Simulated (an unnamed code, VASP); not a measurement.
## One calculation of CuHg7Te8, two programs

```
Cu Hg Te
1.0
     0.00000    6.45300    6.45300
     6.45300    0.00000    6.45300
     6.45300    6.45300    0.00000
Cu Hg Te
1 7 8
Direct
  0.00000 0.00000 0.00000
  0.00713 0.00713 0.49287
  0.00713 0.49287 0.00713
  0.00713 0.49287 0.49287
  0.49287 0.00713 0.00713
  0.49287 0.00713 0.49287
  0.49287 0.49287 0.00713
  0.50000 0.50000 0.50000
  0.11666 0.11666 0.11666
  0.11666 0.11666 0.65002
  0.11666 0.65002 0.11666
  0.12254 0.62582 0.62582
  0.65002 0.11666 0.11666
  0.62582 0.12254 0.62582
  0.62582 0.62582 0.12254
  0.62582 0.62582 0.62582
```

Alike in both runs: task single point; functional PBEsol; k mesh 3 × 3 × 3; occupations gaussian, width 0.05 eV; collinear spin; Hubbard terms Cu d U = 5.0 eV.

|  | VASP | unnamed code |
| --- | --- | --- |
| version | VASP 6.6.1 | unnamed code |
| potentials or method | VASP PAW PBE potentials, release 64 (Cu, Hg, Te) | scalar-relativistic, plane waves, PAW |
| plane-wave cutoff (eV) | 520 | 420 |
| valence electrons in the cell | 143 | 287 |

|  | VASP | unnamed code | unnamed code less VASP |
| --- | --- | --- | --- |
| gap on the k mesh at the Fermi level (eV) | none | none | - |
| pressure (GPa) | -0.8 | -0.9 | -0.08 |
| rms of the force components (eV/Å) | 0.020 | 0.002 | -0.0180 |

VASP's potentials were made for PBE, not for PBEsol. The programs project onto different local orbitals, so the same U acts differently, and such runs can settle in different states. Atom by atom the forces differ by 0.020 eV/Å (rms over components). A gap of «none» marks a metal or a gap that the smearing closes. VASP's potentials hold 143 valence electrons a cell and the unnamed code's 287, so a difference there can come from the potentials and not from the codes. The unnamed code's warnings: filled band counts differ across k points, seeded moment not kept, specified occupation not kept, symmetry narrowed by occupation matrices.

Spin-orbit coupling is off throughout.

Time and hardware:

- unnamed code: 192 s of wall time on 8 threads of an AMD EPYC 7R43 (Zen 3), started by `dft run input.yaml --threads 8 --pin off --max-ram 16384MiB --backend cpu --events-out ev --progress --plain --runs-dir out`.

Each run was timed once on a shared host, so it is rough. A run may also have computed things that aren't shown. The unnamed code was a development build. These times show the scale of the cost.
